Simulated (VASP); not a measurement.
Here is a VASP 6.6.1 calculation.

File INCAR:

```
PREC = Accurate
ENCUT = 520
EDIFF = 1E-6
ISMEAR = 0
SIGMA = 0.1
LREAL = F
LASPH = T
NELM = 150
ALGO = Normal
ISIF = 2
LWAVE = F
LCHARG = F
ISPIN = 2
MAGMOM = 0 7.49 0 0 0
LORBIT = 11
LMAXMIX = 6
GGA = PE
NBANDS = 35
```

The input KPOINTS:

```
Automatic mesh
0
Gamma
  8 8 8
```

File POSCAR:

```
EuYS3
1.0
    5.1874727340      0.0000000000      0.0000000000
    0.0000000000      5.1874727340      0.0000000000
    0.0000000000      0.0000000000      5.1874727340
Y Eu S
1 1 3
Direct
    0.0000000000      0.0000000000      0.0000000000
    0.5000000000      0.5000000000      0.5000000000
    0.5000000000      0.0000000000      0.0000000000
    0.0000000000      0.5000000000      0.0000000000
    0.0000000000      0.0000000000      0.5000000000
```

Potentials or basis: VASP PAW PBE potentials, release 64 (Y_sv, Eu, S).

The run is started by

```bash
$ cat potpaw_PBE.64/Y_sv/POTCAR potpaw_PBE.64/Eu/POTCAR potpaw_PBE.64/S/POTCAR > POTCAR
$ mpirun -np 1 vasp_std > vasp.out
```

(1) What does it give for the net moment?

(2) Estimate the pressure.

(3) What does it give for the site moments?

Answers

(1) 6.60 μB per cell.

(2) -0.2 GPa.

(3) Y +0.00; Eu +6.55; S -0.06 μB.

Caveat: a cell with one magnetic atom can't hold antiferromagnetic order, which such compounds often take.

The PBE single point behind this (5 atoms in its input) took 11 min of wall time on one MPI rank of Intel Xeon (Emerald Rapids). The host was shared with other jobs, which can slow a run.
